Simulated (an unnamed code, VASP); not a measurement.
## One calculation of Sc, two programs

INCAR

```
ALGO = Fast
EDIFF = 1E-7
EDIFFG = -0.001
ENCUT = 600
GGA = PE
IBRION = 2
ISIF = 3
ISMEAR = -1
LASPH = T
LCHARG = F
LREAL = F
LWAVE = F
NELM = 100
NSW = 80
PREC = Accurate
SIGMA = 0.15
```

KPOINTS

```
k-points
0
Gamma
  15 15 8
```

File POSCAR:

```
Sc
1.0
    3.3193171404      0.0000000029      0.0000000000
   -1.6596585727      2.8746129654      0.0000000000
    0.0000000000      0.0000000000      5.1618561825
Sc
2
Direct
    0.3333333333      0.6666666667      0.2500000000
    0.6666666667      0.3333333333      0.7500000000
```

Input for the unnamed code:

```yaml
crystal:
  lattice:
    - [3.3193171404, 2.9e-09, 0.0]
    - [-1.6596585727, 2.8746129654, 0.0]
    - [0.0, 0.0, 5.1618561825]
  atoms:
    - { symbol: Sc, position: [0.3333333333, 0.6666666667, 0.25] }
    - { symbol: Sc, position: [0.6666666667, 0.3333333333, 0.75] }
basis:
  ecutwfc: 420
kpoints:
  mp_grid: { grid: [15, 15, 8] }
hamiltonian:
  xc: pbe
  pseudopotentials: { kind: paw, paw: { folder: soft_1 } }
scf:
  occupations: { method: fermi_dirac, width: 0.15 }
output:
  forces: true
  stress: true
  eigenvalues: true
relax:
  adjacent_minimum: "off"
  f_tol: 0.001
  max_steps: 60
  cell: { stress_tol: 0.01 }
```

Alike in both runs: task relaxation of cell and atoms; functional PBE; k mesh 15 × 15 × 8; occupations fermi-dirac, width 0.15 eV; no spin polarisation.

|  | VASP | unnamed code |
| --- | --- | --- |
| version | VASP 6.6.1 | unnamed code |
| potentials or method | VASP PAW PBE potentials, release 64 (Sc_sv) | scalar-relativistic, plane waves, PAW |
| plane-wave cutoff (eV) | 600 | 420 |
| valence electrons in the cell | 22 | 22 |

|  | VASP | unnamed code | unnamed code less VASP |
| --- | --- | --- | --- |
| gap on the k mesh at the Fermi level, each at its own relaxed structure (eV) | none | none | - |
| relaxed volume (Å³/atom) | 24.86 | 24.82 | -0.035 |
| relaxed length of the cell vector where the two differ most in proportion (Å) | 5.212 | 5.209 | -0.0026 |

A gap of «none» marks a metal or a gap that the smearing closes.

Run times:

- unnamed code: 7.5 s of wall time on 4 threads of an Arm Neoverse V1, started by `dft run input.yaml --threads 4 --pin off --max-ram 10240MiB --backend cpu --events-out ev --progress --plain --runs-dir out`.

Each run was timed once on a shared host, so it is rough. The unnamed code's time covers its whole relaxation, of 4 steps. The unnamed code was a development build.
